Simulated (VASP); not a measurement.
A run of VASP 6.6.1:

INCAR

```
ALGO = Fast
EDIFF = 1E-6
ENCUT = 520
GGA = PS
ISIF = 2
ISMEAR = 0
LASPH = True
LCHARG = True
LELF = True
LREAL = False
LVHAR = True
LWAVE = False
NBANDS = 21
NELM = 80
PREC = Accurate
SIGMA = 0.15
```

KPOINTS

```
k-points
0
Gamma
  18 18 10
```

POSCAR

```
Pb
1.0
    3.7584007458      0.0000000000      0.0000000000
   -1.8792003729      3.2548705235      0.0000000000
    0.0000000000      0.0000000000      5.5900000000
Pb
2
Direct
    0.3333333333      0.6666666667      0.2500000000
    0.6666666667      0.3333333333      0.7500000000
```

Potentials or basis: VASP PAW PBE potentials, release 64 (Pb_d).

Run with:

```bash
$ cat potpaw_PBE.64/Pb_d/POTCAR > POTCAR
$ mpirun -np 1 vasp_std > vasp.out
```

Hardware: 1 thread of Intel(R) Xeon(R) Platinum 8375C CPU @ 2.90GHz (Ice Lake), with other jobs on the host.

Q: Estimate the wall time of this run.

A: It took 3.6 min on 1 thread of Intel(R) Xeon(R) Platinum 8375C CPU @ 2.90GHz (Ice Lake), with other jobs on the host, peak memory 0.36 GiB. Counts: scf iterations 13, k points 222.
